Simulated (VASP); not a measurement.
# P: electric field gradients with LDA

Crystal: P.

```
P
1.0
     0.00000    1.93819    1.93819
     1.93819    0.00000    1.93819
     1.93819    1.93819    0.00000
P
1
Direct
  0.00000 0.00000 0.00000
```

This isn't the form of P at room conditions, which is orthorhombic.

- Program: VASP 6.6.1
- Task: electric field gradients
- Functional: LDA
- Potentials or basis: VASP PAW LDA potentials, release 64 (P)
- Cutoff: 400 eV
- k mesh: 20 × 20 × 20
- Occupations: fermi-dirac, width 0.05 eV
- Spin: no spin polarisation
- Dipole correction: no
- Further INCAR settings: ALGO = Normal; EDIFF = 1e-08; NBANDS = 8

- Pressure: -4.6 GPa
- Band gap on the k mesh: zero (an odd number of electrons rules out a gap without spin polarisation)
- Largest electric field gradient by atom: under 0.05 V/Å² on every atom

Levels at points of the mesh, in eV from the Fermi level:
```
           k point  band 1  band 2  band 3  band 4  band 5
(0.00, 0.00, 0.00)  -16.28    6.67    6.67    6.67   11.44
(0.50, 0.00, 0.00)  -10.47   -8.01    4.73    4.73   10.50
(0.50, 0.50, 0.00)   -7.86   -6.67    0.65    0.65    4.41
```

Run time: 14 s on 1 thread of Intel Xeon 8481C (shared host), peak memory 0.12 GiB.

Caveat: the cell stands under tension; an odd number of electrons without spin polarisation forces a metal; a magnetic or distorted state may lie lower.
